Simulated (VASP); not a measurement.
Here is a VASP 6.6.1 calculation.

INCAR

```
SYSTEM = Fe
ALGO = Normal
EDIFF = 1E-6
ENCUT = 600
GGA = RE
GGA_COMPAT = .FALSE.
ISIF = 2
ISMEAR = -1
LASPH = .TRUE.
LCHARG = .TRUE.
LELF = .TRUE.
LREAL = .FALSE.
LVHAR = .TRUE.
LWAVE = .FALSE.
NBANDS = 10
NELM = 120
PREC = Accurate
SIGMA = 0.1
```

The input KPOINTS:

```
k-points
0
G
  8 8 8
  0 0 0
```

The input POSCAR:

```
Fe
1.0
   -1.3881999478      1.3881999478      1.3881999478
    1.3881999478     -1.3881999478      1.3881999478
    1.3881999478      1.3881999478     -1.3881999478
Fe
1
Direct
    0.0000000000      0.0000000000      0.0000000000
```

Potentials or basis: VASP PAW PBE potentials, release 64 (Fe).

Command:

```sh
$ cat potpaw_PBE.64/Fe/POTCAR > POTCAR
$ mpirun -np 1 vasp_std > vasp.out
```

**Question.** What does it give for the band gap on the k mesh?

**Answer.** Zero (band 4 reaches 7.63 eV, above the bottom of band 5 at 5.90 eV).

**Question.** What does it give for the pressure?

**Answer.** -0.7 GPa.

Caveat: the k points lie up to 0.40 Å⁻¹ apart; the PAW data sets were made with another functional, which shifts forces and pressure a little; the run has no spin polarisation. Spin polarisation is off, so any magnetic state and its effect on volume and gap are missing.

Cost: the revPBE single point behind this needed 2.3 s on one MPI rank of Intel Xeon 6975P-C (Granite Rapids). The host was shared with other jobs.
